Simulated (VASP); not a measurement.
Input of a VASP 6.6.1 run:

File INCAR:

```
PREC     = Accurate       # precision mode
ENCUT    = 520            # plane-wave cutoff, eV
EDIFF    = 1E-6           # SCF threshold, eV
ISMEAR   = 0              # smearing method
SIGMA    = 0.03           # smearing width, eV
LREAL    = F              # projectors in reciprocal space
LASPH    = T              # aspherical terms in the spheres
NELM     = 120            # most SCF steps
ALGO     = Normal         # electronic algorithm
ISIF     = 2              # what is computed and relaxed
LWAVE    = F              # write WAVECAR
LCHARG   = F              # write CHGCAR
GGA      = PE             # functional
NBANDS   = 58             # bands
GGA_COMPAT= F
```

Contents of KPOINTS:

```
Automatic mesh
0
Gamma
  6 6 2
```

Contents of POSCAR:

```
NaMgSeCl
1.0
    4.0276378967      0.0000000000      0.0000000000
    0.0000000000      4.0276378967      0.0000000000
    0.0000000000      0.0000000000     22.1738107542
Na Cl Mg Se
4 4 4 4
Direct
    0.0000000000      0.0000000000      0.0024417912
    0.5000000000      0.5000000000      0.1282845398
    1.0000000000      1.0000000000      0.2570308328
    0.5000000000      0.5000000000      0.3828735814
    0.5000000000      0.5000000000     -0.0007581068
    0.0000000000      0.0000000000      0.1292417812
    0.5000000000      0.5000000000      0.2560735914
    0.0000000000      1.0000000000      0.3860734793
    1.0000000000      1.0000000000      0.5118938397
    0.5000000000      0.5000000000      0.6311609363
    1.0000000000      1.0000000000      0.7541544362
    0.5000000000      0.5000000000      0.8734215328
    0.5000000000      0.5000000000      0.5106125426
    1.0000000000      1.0000000000      0.6322835207
    0.5000000000      0.5000000000      0.7530318519
    1.0000000000      1.0000000000      0.8747028300
```

Potentials or basis: VASP PAW PBE potentials, release 64 (Na_pv, Cl, Mg, Se).

The run is started by

```console
$ cat potpaw_PBE.64/Na_pv/POTCAR potpaw_PBE.64/Cl/POTCAR potpaw_PBE.64/Mg/POTCAR potpaw_PBE.64/Se/POTCAR > POTCAR
$ mpirun -np 1 vasp_std > vasp.out
```

Q: What does it give for the pressure?

A: -1.2 GPa.

Q: What does it give for the largest force?

A: 0.008 eV/Å.

Q: Predict the band gap on the k mesh.

A: 2.03 eV.

Forces on the atoms (eV/Å):
```
Na   0.000  0.000  0.002
Na   0.000  0.000 -0.001
Na   0.000  0.000  0.001
Na   0.000  0.000 -0.002
Cl   0.000  0.000 -0.008
Cl   0.000  0.000 -0.001
Cl   0.000  0.000  0.001
Cl   0.000  0.000  0.008
Mg   0.000  0.000 -0.001
Mg   0.000  0.000 -0.002
Mg   0.000  0.000  0.002
Mg   0.000  0.000  0.001
Se   0.000  0.000  0.007
Se   0.000  0.000 -0.001
Se   0.000  0.000  0.001
Se   0.000  0.000 -0.007
```

Run time: the PBE single point behind this (16 atoms in its input) took 15 min on one MPI rank of Intel Xeon 8259CL. The host was shared, so the time is rough.
